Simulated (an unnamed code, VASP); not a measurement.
## TiSi2 in VASP and in the unnamed code

```
Ti Si
1.0
     0.00000    4.11800    4.21889
     2.38650    0.00000    4.21889
     2.38650    4.11800    0.00000
Ti Si
2 4
Cartesian
  3.5797 6.1770 6.3283
  2.3865 4.1180 4.2189
  1.1932 0.6836 2.1094
  1.1932 3.4344 2.1094
  2.3865 1.3754 4.2189
  2.3865 6.8606 4.2189
```

Change from the starting cell: zz strain of -1 %, crystal datasets.

Alike in both runs: task electric field gradients; functional PBE; k mesh 8 × 8 × 8; occupations fermi-dirac, width 0.08 eV; no spin polarisation.

```csv
,VASP,unnamed code
version,VASP 6.6.1,unnamed code
potentials or method,"VASP PAW PBE potentials, release 64 (Ti_sv, Si), cutoff 520 eV","all-electron PAW with datasets made for the crystal, scalar-relativistic"
```

```tsv
	VASP	unnamed code	unnamed code less VASP
pressure (GPa)	4.1	4.2	+0.05
traceless stress, the component that is largest in VASP (GPa)	2.43	2.43	-0.003
rms of the force components (eV/Å)	0.090	0.090	-0.0005
size of Vzz on the site where it differs most (V/Å²)	13.0	14.0	+1.05
```

Atom by atom the forces differ by 0.000 eV/Å (rms over components). The unnamed code ran all-electron here, and VASP with PAW potentials.

How long it took:

- unnamed code: 14 s of wall time on 2 threads of an Intel Xeon Platinum 8488C (Sapphire Rapids), started by `dft run input.yaml --threads 2 --pin off --max-ram 6144MiB --backend cpu --events-out ev --progress --plain --runs-dir out`.

Each time is that of a single run on a shared host, so it is rough. A run may also have computed things that aren't shown. The unnamed code was a development build. These times show the scale of the cost.
